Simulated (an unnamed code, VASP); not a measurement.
One calculation of BeTe, two programs

INCAR

```
PREC     = Accurate       # precision mode
ENCUT    = 600            # plane-wave cutoff, eV
EDIFF    = 1E-6           # SCF threshold, eV
ISMEAR   = 0              # smearing method
SIGMA    = 0.02           # smearing width, eV
LREAL    = False          # projectors in reciprocal space
LASPH    = True           # aspherical terms in the spheres
NELM     = 120            # most SCF steps
ALGO     = Normal         # electronic algorithm
ISIF     = 2              # what is computed and relaxed
LWAVE    = False          # write WAVECAR
LCHARG   = False          # write CHGCAR
NBANDS   = 11             # bands
GGA_COMPAT= False
```

KPOINTS

```
Automatic mesh
0
Gamma
  8 8 8
```

The input POSCAR:

```
BeTe
1.0
    0.0000000000      2.7774118207      2.7774118207
    2.7774118207      0.0000000000      2.7774118207
    2.7774118207      2.7774118207      0.0000000000
Be Te
1 1
Direct
    0.0000000000      0.0000000000      0.0000000000
    0.2500000000      0.2500000000      0.2500000000
```

Input for the unnamed code:

```yaml
crystal:
  lattice:
    - [0.0, 2.7774118207, 2.7774118207]
    - [2.7774118207, 0.0, 2.7774118207]
    - [2.7774118207, 2.7774118207, 0.0]
  atoms:
    - { symbol: Be, position: [0.0, 0.0, 0.0] }
    - { symbol: Te, position: [0.25, 0.25, 0.25] }
basis:
  ecutwfc: 420
kpoints:
  mp_grid: { grid: [8, 8, 8] }
  band_path:
    path:
      - [[0.0, 0.0, 0.0], [-0.5, -0.5, 0.0], [-0.375, -0.375, 0.25]]
      - [[-0.375, 0.0, 0.375], [0.0, 0.0, 0.0], [0.0, 0.0, 0.5], [-0.5, -0.25, 0.25], [-0.5, -0.5, 0.0]]
    npoints: 10
hamiltonian:
  xc: lda
  pseudopotentials: { kind: paw, paw: { folder: soft_1 } }
scf:
  occupations: { method: gaussian, width: 0.02 }
  n_extra_bands: 7
output:
  forces: true
  stress: true
  eigenvalues: true
```

Alike in both runs: task single point; functional LDA; k mesh 8 × 8 × 8; occupations gaussian, width 0.02 eV; no spin polarisation.

```csv
,VASP,unnamed code
version,VASP 6.6.1,unnamed code
potentials or method,"VASP PAW LDA potentials, release 64 (Be, Te), cutoff 600 eV","scalar-relativistic, plane waves, PAW"
valence electrons in the cell,8,18
```

VASP gave:

| Quantity | Value |
| --- | --- |
| gap on the k mesh at the Fermi level (eV) | 1.77 |
| least direct gap on the mesh (eV) | 3.55 |
| pressure (GPa) | 0.3 |

Q: What did the unnamed code give for the same quantities?

A: gap on the k mesh at the Fermi level (eV): 1.79; least direct gap on the mesh (eV): 3.59; pressure (GPa): 0.0.

LDA's correlation is that of Perdew and Zunger in VASP and of Perdew and Wang (1992) in the unnamed code. VASP's potentials hold 8 valence electrons a cell and the unnamed code's 18, so a difference there can come from the potentials and not from the codes.

Neither program's run includes spin-orbit coupling.

Time and hardware:

- unnamed code: 2.6 s of wall time on 4 threads of an Arm Neoverse N1, started by `dft run input.yaml --threads 4 --pin off --max-ram 12288MiB --backend cpu --events-out ev --progress --plain --runs-dir out`.

Each time is that of a single run on a host shared with other jobs, which can slow it. A run may also have computed things that aren't shown. The unnamed code was a development build.
